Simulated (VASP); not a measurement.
# Ag (Fm-3m) in VASP: notebook

Ag is run at these levels: PBE; tasks: single point, relaxation of cell and atoms.

Program: VASP 6.6.1. These are calculated values, not measurements. Logs are shortened: lines on timing, memory, paths and dates and some standing lists are left out, and cuts for length are marked.

### 1 The cell of the first run

Symmetry: Fm-3m, No. 225, cubic system. The conventional cell has a = 4.135 Å, b = 4.135 Å, c = 4.135 Å, α = 90.00°, β = 90.00°, γ = 90.00°. Within 3.9 Å of Ag (site symmetry m-3m) lie 12 Ag at 2.92 Å.

### 2 Single point, PBE

File INCAR:

```
SYSTEM = Ag
  ALGO = Normal
  EDIFF = 1E-6
  ENCUT = 500
  GGA = PE
  GGA_COMPAT = .FALSE.
  ISIF = 2
  ISMEAR = 0
  LASPH = .TRUE.
  LCHARG = .TRUE.
  LELF = .TRUE.
  LREAL = .FALSE.
  LVHAR = .TRUE.
  LWAVE = .FALSE.
  NBANDS = 12
  NELM = 120
  PREC = Accurate
  SIGMA = 0.1
```

File KPOINTS:

```
k-points
0
G
  8 8 8
  0 0 0
```

File POSCAR:

```
Ag
1.0
    0.0000000000      2.0675000000      2.0675000000
    2.0675000000      0.0000000000      2.0675000000
    2.0675000000      2.0675000000      0.0000000000
Ag
1
Direct
    0.0000000000      0.0000000000      0.0000000000
```

Potentials or basis: VASP PAW PBE potentials, release 64 (Ag).

Run with:

```sh
$ cat potpaw_PBE.64/Ag/POTCAR > POTCAR
$ mpirun -np 1 vasp_std > vasp.out
```

OUTCAR:

```text
SYSTEM = Ag
   EDIFF = 1E-6
   ENCUT = 500
   GGA = PE
   ISIF = 2
   ISMEAR = 0
   LASPH = .TRUE.
   LREAL = .FALSE.
   NELM = 120
   PREC = Accurate

 ion  position               nearest neighbor table
   1  0.000  0.000  0.000-

  LATTYP: Found a face centered cubic cell.
 ALAT       =     4.1350000000

  Lattice vectors:

 A1 = (   0.0000000000,   2.0675000000,   2.0675000000)
 A2 = (   2.0675000000,   0.0000000000,   2.0675000000)
 A3 = (   2.0675000000,   2.0675000000,   0.0000000000)

Analysis of symmetry for initial positions (statically):
=====================================================================
 Subroutine PRICEL returns:
 Original cell was already a primitive cell.

 Routine SETGRP: Setting up the symmetry group for a
 face centered cubic supercell.

 Subroutine GETGRP returns: Found 48 space group operations
 (whereof 48 operations were pure point group operations)
 out of a pool of 48 trial point group operations.

The static configuration has the point symmetry O_h .

Analysis of symmetry for dynamics (positions and initial velocities):
=====================================================================
 Subroutine PRICEL returns:
 Original cell was already a primitive cell.

 Routine SETGRP: Setting up the symmetry group for a
 face centered cubic supercell.

 Subroutine GETGRP returns: Found 48 space group operations
 (whereof 48 operations were pure point group operations)
 out of a pool of 48 trial point group operations.

The dynamic configuration has the point symmetry O_h .

 Subroutine INISYM returns: Found 48 space group operations
 (whereof 48 operations are pure point group operations),
 and found     1 'primitive' translations

----------------------------------------------------------------------------------------

                                     Primitive cell

  volume of cell :      17.6753

  direct lattice vectors                    reciprocal lattice vectors
     0.000000000  2.067500000  2.067500000    -0.241837969  0.241837969  0.241837969
     2.067500000  0.000000000  2.067500000     0.241837969 -0.241837969  0.241837969
     2.067500000  2.067500000  0.000000000     0.241837969  0.241837969 -0.241837969

  length of vectors
     2.923886540  2.923886540  2.923886540     0.418875649  0.418875649  0.418875649

  position of ions in fractional coordinates (direct lattice)
     0.000000000  0.000000000  0.000000000

  ion indices of the primitive-cell ions
   primitive index   ion index
                 1           1

----------------------------------------------------------------------------------------

 KPOINTS: k-points

Automatic generation of k-mesh.
 Grid dimensions read from file:
 generate k-points for:    8    8    8

 Generating k-lattice:

  Cartesian coordinates                     Fractional coordinates (reciprocal lattice)
    -0.030229746  0.030229746  0.030229746     0.125000000  0.000000000  0.000000000
     0.030229746 -0.030229746  0.030229746     0.000000000  0.125000000  0.000000000
     0.030229746  0.030229746 -0.030229746     0.000000000  0.000000000  0.125000000

  Length of vectors
     0.052359456  0.052359456  0.052359456

  Shift w.r.t. Gamma in fractional coordinates (k-lattice)
     0.000000000  0.000000000  0.000000000

 Subroutine IBZKPT returns following result:
 ===========================================

 Found     29 irreducible k-points:

 Following reciprocal coordinates:
            Coordinates               Weight
  0.000000  0.000000  0.000000      1.000000
  0.125000  0.000000  0.000000      8.000000
  0.250000  0.000000  0.000000      8.000000
  0.375000  0.000000  0.000000      8.000000
  0.500000  0.000000  0.000000      4.000000
  0.125000  0.125000  0.000000      6.000000
[... 16 lines left out ...]
  0.500000  0.250000  0.125000     48.000000
 -0.375000  0.250000  0.125000     24.000000
 [... further k-points ...]
   k-points           NKPTS =     29   k-points in BZ     NKDIM =     29   number of bands    NBANDS=     12
   number of dos      NEDOS =    301   number of ions     NIONS =      1
   total plane-waves  NPLWV =  13824
   dimension x,y,z NGX =    24 NGY =   24 NGZ =   24
   dimension x,y,z NGXF=    48 NGYF=   48 NGZF=   48
   ions per type =               1
   NGX,Y,Z   is equivalent  to a cutoff of  13.65, 13.65, 13.65 a.u.
   NGXF,Y,Z  is equivalent  to a cutoff of  27.29, 27.29, 27.29 a.u.
 SYSTEM =  Ag
   PREC   = accura    normal or accurate (medium, high low for compatibility)
   ISTART =      0    job   : 0-new  1-cont  2-samecut
   ICHARG =      2    charge: 1-file 2-atom 10-const
   ISPIN  =      1    spin polarized calculation?
   LNONCOLLINEAR =      F non collinear calculations
   LSORBIT =      F    spin-orbit coupling
   LASPH  =      T    aspherical Exc in radial PAW
   ENCUT  =  500.0 eV  36.75 Ry    6.06 a.u.   5.33  5.33  5.33*2*pi/ulx,y,z
   NELM   =    120;   NELMIN=  2; NELMDL= -5     # of ELM steps
   EDIFF  = 0.1E-05   stopping-criterion for ELM
   LREAL  =      F    real-space projection
   EDIFFG = 0.1E-04   stopping-criterion for IOM
   NSW    =      0    number of steps for IOM
   IBRION =     -1    ionic relax: 0-MD 1-quasi-New 2-CG
   NFREE  =      0    steps in history (QN), initial steepest desc. (CG)
   ISIF   =      2    stress and relaxation
   ISYM   =      2    0-nonsym 1-usesym 2-fastsym
   POTIM  = 0.5000    time-step for ionic-motion
   TEBEG  =    0.0;   TEEND  =   0.0 temperature during run
   PSTRESS=    0.0 pullay stress
   NELECT =      11.0000    total number of electrons
   NUPDOWN=      -1.0000    fix difference up-down
   EMIN   =  10.00;   EMAX   =-10.00  energy-range for DOS
   EFERMI =   0.00;   METHOD = LEGACY
   ISMEAR =     0;   SIGMA  =   0.10  broadening in eV -4-tet -1-fermi 0-gaus
   EFERMI_NEDOS =   21; number of points for ismear=-14 and -15
   IALGO  =     38    algorithm
   IMIX   =      4    mixing-type and parameters
     AMIX     =   0.40;   BMIX     =  1.00
     AMIX_MAG =   1.60;   BMIX_MAG =  1.00
  volume/ion in A,a.u.               =      17.68       119.28
  Fermi-wavevector in a.u.,A,eV,Ry     =   1.397709  2.641288 26.580226  1.953591
  Thomas-Fermi vector in A             =   2.520939
   LORBIT       =      0    0 simple, 1 ext, 2 COOP (PROOUT), +10 PAW based schemes
   GGA     = PE    functional components
   LHFCALC =     F    Hartree Fock is set to
   AEXX    =    0.0000 exact exchange contribution
   IVDW    =     0    specifies the selected vdW correction
   LEPSILON=     F    determine dielectric tensor
   LRPA    =     F    only Hartree local field effects (RPA)
 non-spin polarized calculation
 Gauss-broadening in eV      SIGMA  =   0.10
  energy-cutoff  :      500.00
  volume of cell :       17.68
 maximum number of plane-waves:       464
 NGX is ok and might be reduce to    24

 number of electron      10.9999999 magnetization

 Free energy of the ion-electron system (eV)
  ---------------------------------------------------
  ext. energy  EPLUGINS =         0.00000000
  ---------------------------------------------------
  free energy    TOTEN  =        -2.69055703 eV

  energy without entropy =       -2.68744681  energy(sigma->0) =       -2.68900192

 E-fermi :   7.7306     XC(G=0): -11.9948

 val. band max:        7.6534945943   @ k =   0.5000   0.2500   0.1250
 cond. band min:       8.1469130320   @ k =   0.5000   0.3750   0.1250
 fundamental gap:      0.4934184376
 Fermi energy:         7.7306485913

 k-point     1 :       0.0000    0.0000    0.0000
  band No.  band energies     occupation
      1       0.4336      2.00000
      2       3.2678      2.00000
      3       3.2678      2.00000
      4       3.2678      2.00000
      5       4.2383      2.00000
      6       4.2383      2.00000
      7      23.8830      0.00000
      8      27.2477      0.00000
      9      27.2477      0.00000
     10      27.2477      0.00000
     11      31.9665      0.00000
     12      32.8859      0.00000

 k-point     2 :       0.1250    0.0000    0.0000
  band No.  band energies     occupation
      1       0.8913      2.00000
      2       3.1872      2.00000
      3       3.3791      2.00000
      4       3.3791      2.00000
      5       4.2068      2.00000
      6       4.2068      2.00000
      7      23.2653      0.00000
      8      24.8976      0.00000
      9      27.3534      0.00000
     10      27.3534      0.00000
     11      30.9647      0.00000
     12      32.3192      0.00000

 k-point     3 :       0.2500    0.0000    0.0000
  band No.  band energies     occupation
      1       1.7730      2.00000
      2       3.4569      2.00000
      3       3.4569      2.00000
      4       3.5199      2.00000
      5       4.3569      2.00000
      6       4.3570      2.00000
      7      18.8130      0.00000
      8      24.4185      0.00000
      9      27.1302      0.00000
     10      27.1302      0.00000
     11      30.4582      0.00000
     12      30.8577      0.00000
[... 286 lines left out ...]
 k-point    23 :       0.5000    0.2500    0.1250
  band No.  band energies     occupation
      1       2.4514      2.00000
      2       2.9876      2.00000
      3       3.3125      2.00000
      4       4.0045      2.00000
      5       4.7181      2.00000
      6       7.6535      1.72478
      7      15.1027      0.00000
      8      19.4475      0.00000
      9      21.7431      0.00000
     10      26.7050      0.00000
     11      30.1143      0.00000
     12      33.3926      0.00000

 k-point    24 :      -0.3750    0.2500    0.1250
  band No.  band energies     occupation
      1       2.3975      2.00000
      2       2.8508      2.00000
      3       3.6896      2.00000
      4       3.8359      2.00000
      5       4.9155      2.00000
      6      10.1970      0.00000
      7      11.7184      0.00000
      8      20.0445      0.00000
      9      20.2750      0.00000
     10      26.1443      0.00000
     11      30.7470      0.00000
     12      34.8068      0.00000

 [... further k-points ...]

------------------------ aborting loop because EDIFF is reached ----------------------------------------

  FORCE on cell =-STRESS in cart. coord.  units (eV):
  Direction    XX          YY          ZZ          XY          YZ          ZX
  --------------------------------------------------------------------------------------
  -------------------------------------------------------------------------------------
  Total        0.1420897      0.1420897      0.1420897      0.0000000     -0.0000000      0.0000000
  in kB       12.8797219     12.8797219     12.8797219      0.0000000     -0.0000000      0.0000000
  external PRESSURE =      12.8797219 kB  Pullay stress =       0.0000000 kB

 VOLUME and BASIS-vectors are now :
 -----------------------------------------------------------------------------
  energy-cutoff  :      500.00
  volume of cell :       17.68
      direct lattice vectors                 reciprocal lattice vectors
     0.000000000  2.067500000  2.067500000    -0.241837969  0.241837969  0.241837969
     2.067500000  0.000000000  2.067500000     0.241837969 -0.241837969  0.241837969
     2.067500000  2.067500000  0.000000000     0.241837969  0.241837969 -0.241837969

 POSITION                                       TOTAL-FORCE (eV/Angst)
 -----------------------------------------------------------------------------------
      0.00000      0.00000      0.00000         0.000000      0.000000      0.000000
 -----------------------------------------------------------------------------------
    total drift:                               -0.000000     -0.000000     -0.000000

  FREE ENERGIE OF THE ION-ELECTRON SYSTEM (eV)
  ---------------------------------------------------
  free  energy   TOTEN  =        -2.6905570340 eV

  energy  without entropy=       -2.6874468063  energy(sigma->0) =       -2.68900192
```

Wall time 3.3 s (1 thread of Intel Xeon 8481C, shared host); peak memory 0.14 GiB.

What came out:

| Property | Result |
| --- | --- |
| Free energy | -2.6906 eV |
| Pressure | 1.3 GPa |
| Band gap on the k mesh | zero (an odd number of electrons rules out a gap without spin polarisation) |

### 3 Relaxation of cell and atoms, PBE

This run uses another cell than the first one, of 17.85 Å³/atom.

File INCAR:

```
SYSTEM = Ag
PREC = Accurate
ENCUT = 500
EDIFF = 1E-7
ISMEAR = -1
SIGMA = 0.15
LREAL = .False.
LASPH = .True.
NELM = 120
ALGO = Normal
ISIF = 3
LWAVE = .False.
LCHARG = .False.
GGA = PE
IBRION = 2
NSW = 80
EDIFFG = -0.001
GGA_COMPAT = .False.
NELMIN = 4
```

File KPOINTS:

```
regular mesh
0
Gamma
  16 16 16
  0 0 0
```

File POSCAR:

```
Ag
1.0
    0.0000000000      2.0744659596      2.0744659596
    2.0744659596      0.0000000000      2.0744659596
    2.0744659596      2.0744659596      0.0000000000
Ag
1
Direct
    0.0000000000      0.0000000000      0.0000000000
```

Potentials or basis: VASP PAW PBE potentials, release 64 (Ag).

Run with:

```sh
$ cat potpaw_PBE.64/Ag/POTCAR > POTCAR
$ mpirun -np 1 vasp_std > vasp.out
```

Run time: 23 s. Hardware: 1 thread of Intel Xeon (Emerald Rapids), shared host; peak memory 0.16 GiB.

It converged, with:

```
Free energy                           : -2.7288 eV
Relaxed volume                        : 17.84 Å³/atom
Relaxed cell                          : a = 2.933 Å, b = 2.933 Å, c = 2.933 Å, α = 60.00°, β = 60.00°, γ = 60.00°
Space group after relaxing (to 0.1 Å) : Fm-3m (No. 225)
Energy gained by relaxing             : 0.0 meV/atom
Ionic steps                           : 3
Pressure after relaxing               : 0.0 GPa
Band gap on the k mesh                : zero (an odd number of electrons rules out a gap without spin polarisation)
```

Final structure:
```yaml
crystal:
  lattice:
    - [0.00000, 2.07378, 2.07378]
    - [2.07378, 0.00000, 2.07378]
    - [2.07378, 2.07378, 0.00000]
  atoms:
    - { symbol: Ag, position: [0.00000, 0.00000, 0.00000] }
```

Levels at points of the mesh, in eV from the Fermi level:
```csv
k point,band 4,band 5,band 6,band 7,band 8,band 9
"(0.00, 0.00, 0.00)",-4.64,-3.69,-3.69,15.92,19.24,19.24
"(0.50, 0.00, 0.00)",-2.95,-2.95,-0.27,3.36,15.15,17.41
"(0.50, 0.50, 0.00)",-2.76,-2.76,1.65,6.40,10.44,10.44
```

The gap in the log of VASP goes by the Fermi energy; the results here count the filled bands.